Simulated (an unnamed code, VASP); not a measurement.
**Two plane-wave programs on KMgF3**

```xyz
5
Lattice="4.1849 -0.8370 -0.8370 -0.8370 4.1849 -0.8370 -0.8370 -0.8370 4.1849" Properties=species:S:1:pos:R:3 pbc="T T T"
K     1.2555    1.2555    1.2555
Mg    0.0000    0.0000    0.0000
F     2.0925   -0.4185   -0.4185
F    -0.4185    2.0925   -0.4185
F    -0.4185   -0.4185    2.0925
```

Alike in both runs: task single point; functional PBEsol; k mesh 6 × 6 × 6; occupations gaussian, width 0.05 eV; no spin polarisation.

|  | VASP | unnamed code |
| --- | --- | --- |
| version | VASP 6.6.1 | unnamed code |
| potentials or method | VASP PAW PBE potentials, release 64 (K_sv, Mg, F) | scalar-relativistic, plane waves, PAW |
| plane-wave cutoff (eV) | 600 | 420 |
| valence electrons in the cell | 32 | 40 |

The unnamed code gave:

| Property | Result |
| --- | --- |
| gap on the k mesh at the Fermi level (eV) | 4.24 |
| least direct gap on the mesh (eV) | 4.28 |
| pressure (GPa) | 6.2 |
| traceless stress, the component that is largest in VASP (GPa) | 21.86 |

What did VASP give for the same quantities?

gap on the k mesh at the Fermi level (eV): 4.20; least direct gap on the mesh (eV): 4.25; pressure (GPa): 6.0; traceless stress, the component that is largest in VASP (GPa): 22.01.

VASP's potentials were made for PBE, not for PBEsol. VASP's potentials hold 32 valence electrons a cell and the unnamed code's 40, so a difference there can come from the potentials and not from the codes.

Time and hardware:

|  | VASP | unnamed code |
| --- | --- | --- |
| wall time | not given | 2.5 s |
| run on | 1 core | 1 thread |
| processor | Intel Xeon 8259CL | Arm Neoverse V1 |
| launch command | `mpirun -np 1 vasp_std > vasp.out` | `dft run input.yaml --threads 1 --pin off --max-ram 2560MiB --backend cpu --events-out ev --progress --plain --runs-dir out` |

Each time is that of a single run on a host shared with other jobs, which can slow it. A run may also have computed things that aren't shown. The unnamed code was a development build.
